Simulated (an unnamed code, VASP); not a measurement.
**Yb: VASP beside the unnamed code**

INCAR

```
  PREC = Accurate
  ENCUT = 520
  EDIFF = 1E-8
  ISMEAR = -1
  SIGMA = 0.03
  LREAL = F
  LASPH = T
  NELM = 60
  ALGO = Normal
  ISIF = 2
  LWAVE = F
  LCHARG = F
  GGA = PS
  LEFG = T
  NBANDS = 18
```

KPOINTS

```
regular mesh
0
Gamma
  12 12 12
```

POSCAR

```
Yb
1.0
    0.0000000000      2.7246250000      2.7246250000
    2.7246250000      0.0000000000      2.7246250000
    2.7246250000      2.7246250000      0.0000000000
Yb
1
Direct
    0.0000000000      0.0000000000      0.0000000000
```

Input for the unnamed code:

```yaml
crystal:
  lattice:
    - [0.0, 2.724625, 2.724625]
    - [2.724625, 0.0, 2.724625]
    - [2.724625, 2.724625, 0.0]
  atoms:
    - { symbol: Yb, position: [0.0, 0.0, 0.0] }
kpoints:
  mp_grid: { grid: [12, 12, 12] }
  band_path:
    path:
      - [0.0, 0.0, 0.0]
      - [0.5, 0.0, 0.5]
      - [0.625, 0.25, 0.625]
      - [0.375, 0.375, 0.75]
      - [0.0, 0.0, 0.0]
      - [0.5, 0.5, 0.5]
      - [0.5, 0.25, 0.75]
      - [0.5, 0.0, 0.5]
    npoints: 14
scf:
  occupations: { method: fermi_dirac, width: 0.03 }
hamiltonian:
  xc: pbesol
  pseudopotentials: { kind: paw }
output:
  forces: true
  stress: true
  eigenvalues: true
  efg: { contact_densities: true }
  populations: true
  bader: true
  dos: { projected: true, de: 0.2, e_range: [-14, 8] }
  write_density: true
  write_potential: true
  elf: true
  volumetric_format: npy
```

Alike in both runs: task electric field gradients; functional PBEsol; k mesh 12 × 12 × 12; occupations fermi-dirac, width 0.03 eV; no spin polarisation.

```csv
,VASP,unnamed code
version,VASP 6.6.1,unnamed code
potentials or method,"VASP PAW PBE potentials, release 64 (Yb)","PAW with the unnamed code's default frozen-core files, scalar-relativistic"
plane-wave cutoff (eV),520,420
valence electrons in the cell,24,24
```

VASP gave:

| Quantity | Value |
| --- | --- |
| pressure (GPa) | -3.4 |

Problem. Estimate the unnamed code's values.

Solution. Pressure (GPa): -3.2.

VASP's potentials were made for PBE, not for PBEsol.

Neither program's run includes spin-orbit coupling.

How long it took:

|  | VASP | unnamed code |
| --- | --- | --- |
| wall time | not given | 6.3 s |
| run on | 1 core | 1 thread |
| processor | Intel Xeon Platinum 8259CL (Skylake/Cascade Lake) | not recorded |
| launch command | `mpirun -np 1 vasp_std > vasp.out` | `dft run input.yaml --threads 1 --pin off --max-ram 3072MiB --backend cpu --events-out ev --progress --plain --runs-dir out` |

Each run was timed once on a shared host, so it is rough. A time includes anything else that the run computed. The unnamed code was a development build.
